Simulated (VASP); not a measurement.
Set up this calculation in VASP 6.6.1, as the native input.

```yaml
Task: single point
Functional: PBE
Potentials_or_basis: VASP PAW PBE potentials, release 64 (Mg, Zn, S)
Cutoff: 600 eV
k_mesh: 3 × 3 × 2
Occupations: gaussian, width 0.15 eV
Spin: no spin polarisation
Dipole_correction: no
Further_INCAR_settings: ALGO = Normal; EDIFF = 1e-06; NBANDS = 26
```

The structure of Mg2ZnS3 lies in POSCAR:

```
Mg2ZnS3
1.0
    5.5656705844      0.0000000000      0.0000000000
   -2.7828352922      4.8200121152      0.0000000000
    0.0000000000      0.0000000000      5.0327001235
Mg Zn S
2 1 3
Direct
    0.3333333333      0.6666666667     -0.2093082259
    0.6666666667      0.3333333333      0.1448426975
    0.3333333333      0.6666666667      0.2898089481
    0.8363438049      0.1636561951      0.7455921601
    0.8363438049      0.6726876098      0.7455921601
    0.3273123902      0.1636561951      0.7455921601
```

The cell was generated, and may not be a known phase.

One way to write it, as run:

INCAR

```
PREC = Accurate
ENCUT = 600
EDIFF = 1E-6
ISMEAR = 0
SIGMA = 0.15
LREAL = False
LASPH = True
NELM = 120
ALGO = Normal
ISIF = 2
LWAVE = False
LCHARG = False
GGA = PE
NBANDS = 26
GGA_COMPAT = False
```

KPOINTS

```
regular mesh
0
Gamma
  3 3 2
```

Potentials or basis: VASP PAW PBE potentials, release 64 (Mg, Zn, S).

Command:

```bash
$ cat potpaw_PBE.64/Mg/POTCAR potpaw_PBE.64/Zn/POTCAR potpaw_PBE.64/S/POTCAR > POTCAR
$ mpirun -np 1 vasp_std > vasp.out
```

Results of the run:

```yaml
Pressure: 0.0 GPa
Largest_force: 0.093 eV/Å
Band_gap_on_the_k_mesh: zero (bands 17 and 18 overlap by 1.09 eV)
```

Caveat: the k points lie up to 0.62 Å⁻¹ apart, too coarse for converged energies and pressures of a metal.

It took 29 s on 1 thread of Intel Xeon 8481C, on a shared host, peak memory 0.3 GiB.
